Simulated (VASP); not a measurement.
A run of VASP 6.6.1 is set up as follows.

INCAR

```
SYSTEM = ZnS
PREC = Accurate
ENCUT = 520
EDIFF = 1E-6
ISMEAR = 0
SIGMA = 0.05
LREAL = .False.
LASPH = .True.
NELM = 100
ALGO = Normal
ISIF = 2
LWAVE = .False.
LCHARG = .False.
GGA = PE
NBANDS = 26
```

Contents of KPOINTS:

```
regular mesh
0
Gamma
  12 12 6
  0 0 0
```

Contents of POSCAR:

```
ZnS
1.0
    3.8109987816      0.0000000000      0.0000000000
   -1.9054993908      3.3004217586      0.0000000000
    0.0000000000      0.0000000000      6.2340000000
Zn S
2 2
Direct
    0.3333333333      0.6666666667      0.0000000000
    0.6666666667      0.3333333333      0.5000000000
    0.2939735727      0.6666666667      0.3850000000
    0.6666666667      0.3333333333      0.8850000000
```

Potentials or basis: VASP PAW PBE potentials, release 64 (Zn, S).

Run with:

```sh
$ cat potpaw_PBE.64/Zn/POTCAR potpaw_PBE.64/S/POTCAR > POTCAR
$ mpirun -np 1 vasp_std > vasp.out
```

(1) What does it give for the largest force?

(2) Predict the band gap on the k mesh.

## Answers

(1) 1.279 eV/Å.

(2) 2.22 eV.

Caveat: the cell differs from its parent crystal (atom 3 (S) moved by (-0.150, +0.000) A along x and y); forces of over 1 eV/Å act on the atoms, so gaps and moduli don't describe the material at rest.

Time and hardware: the PBE single point behind this (4 atoms in its input) took 23 min (wall time) on one MPI rank of AMD EPYC 7R13. The host was shared with other jobs.
